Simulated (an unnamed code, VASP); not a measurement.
# Two plane-wave programs on Cr2O3

INCAR

```
SYSTEM = Cr2O3
PREC = Accurate ; ENCUT = 520
EDIFF = 1E-7 ; ISMEAR = 0
SIGMA = 0.05 ; LREAL = .FALSE.
LASPH = .TRUE. ; NELM = 150
ALGO = Normal ; ISIF = 2
LWAVE = .FALSE. ; LCHARG = .FALSE.
ISPIN = 2 ; MAGMOM = 3 -3 -3 3 0 0 0 0 0 0
LORBIT = 11 ; LMAXMIX = 4
GGA = PE ; NBANDS = 57
```

The input KPOINTS:

```
regular mesh
0
G
  6 6 6
  0 0 0
```

File POSCAR:

```
Cr2O3
1.0
    2.5150017877      1.4520369591      4.5349651220
   -2.5150017877      1.4520369591      4.5349651220
    0.0000000000     -2.9040739183      4.5349651220
Cr O
4 6
Direct
    0.3501065282      0.3501065282      0.3501065282
    0.1498934718      0.1498934718      0.1498934718
    0.6498934718      0.6498934718      0.6498934718
    0.8501065282      0.8501065282      0.8501065282
    0.5515020656      0.9484979344      0.2500000000
    0.2500000000      0.5515020656      0.9484979344
    0.9484979344      0.2500000000      0.5515020656
    0.4484979344      0.0515020656      0.7500000000
    0.7500000000      0.4484979344      0.0515020656
    0.0515020656      0.7500000000      0.4484979344
```

Input for the unnamed code:

```yaml
crystal:
  lattice:
    - [2.5150017877, 1.4520369591, 4.534965122]
    - [-2.5150017877, 1.4520369591, 4.534965122]
    - [0.0, -2.9040739183, 4.534965122]
  atoms:
    - { symbol: Cr, position: [0.3501065282, 0.3501065282, 0.3501065282], spin: 3.0 }
    - { symbol: Cr, position: [0.1498934718, 0.1498934718, 0.1498934718], spin: -3.0 }
    - { symbol: Cr, position: [0.6498934718, 0.6498934718, 0.6498934718], spin: -3.0 }
    - { symbol: Cr, position: [0.8501065282, 0.8501065282, 0.8501065282], spin: 3.0 }
    - { symbol: O, position: [0.5515020656, 0.9484979344, 0.25] }
    - { symbol: O, position: [0.25, 0.5515020656, 0.9484979344] }
    - { symbol: O, position: [0.9484979344, 0.25, 0.5515020656] }
    - { symbol: O, position: [0.4484979344, 0.0515020656, 0.75] }
    - { symbol: O, position: [0.75, 0.4484979344, 0.0515020656] }
    - { symbol: O, position: [0.0515020656, 0.75, 0.4484979344] }
basis:
  ecutwfc: 420
  ecutrho_ratio: 4
kpoints:
  mp_grid: { grid: [6, 6, 6] }
hamiltonian:
  xc: pbe
scf:
  occupations: { method: gaussian, width: 0.05 }
  lower_state_search: "off"
output:
  forces: true
  stress: true
  eigenvalues: true
  populations: true
magnetization:
  spin_polarized: true
```

Alike in both runs: task single point; functional PBE; k mesh 6 × 6 × 6; occupations gaussian, width 0.05 eV; collinear spin.

|  | VASP | unnamed code |
| --- | --- | --- |
| version | VASP 6.6.1 | unnamed code |
| potentials or method | VASP PAW PBE potentials, release 64 (Cr_pv, O) | scalar-relativistic, plane waves, PAW |
| plane-wave cutoff (eV) | 520 | 420 |
| valence electrons in the cell | 84 | 92 |

The unnamed code gave:

```
gap on the k mesh at the Fermi level (eV)                     : 1.61
least direct gap on the mesh (eV)                             : 1.66
pressure (GPa)                                                : -3.4
traceless stress, the component that is largest in VASP (GPa) : 0.80
rms of the force components (eV/Å)                            : 0.224
net moment per atom (μB)                                      : 0.00
size of the moment on the site where the two differ most (μB) : 2.29
```

Task: What did VASP give for the same quantities?

Result: gap on the k mesh at the Fermi level (eV): 1.60; least direct gap on the mesh (eV): 1.65; pressure (GPa): -2.8; traceless stress, the component that is largest in VASP (GPa): 0.78; rms of the force components (eV/Å): 0.220; net moment per atom (μB): 0.00; size of the moment on the site where the two differ most (μB): 2.70.

Site moments also hang on the region over which each program counts them. Atom by atom the forces differ by 0.005 eV/Å (rms over components). VASP's potentials hold 84 valence electrons a cell and the unnamed code's 92, so a difference there can come from the potentials and not from the codes.

Cost of the runs:

- unnamed code: 18 s of wall time on 4 threads of an Arm Neoverse V1, started by `dft run input.yaml --threads 4 --pin off --max-ram 10240MiB --backend cpu --events-out ev --progress --plain --runs-dir out`.

Each time is that of a single run on a shared host, so it is rough. A run may also have computed things that aren't shown. The unnamed code was a development build. These times show the scale of the cost.
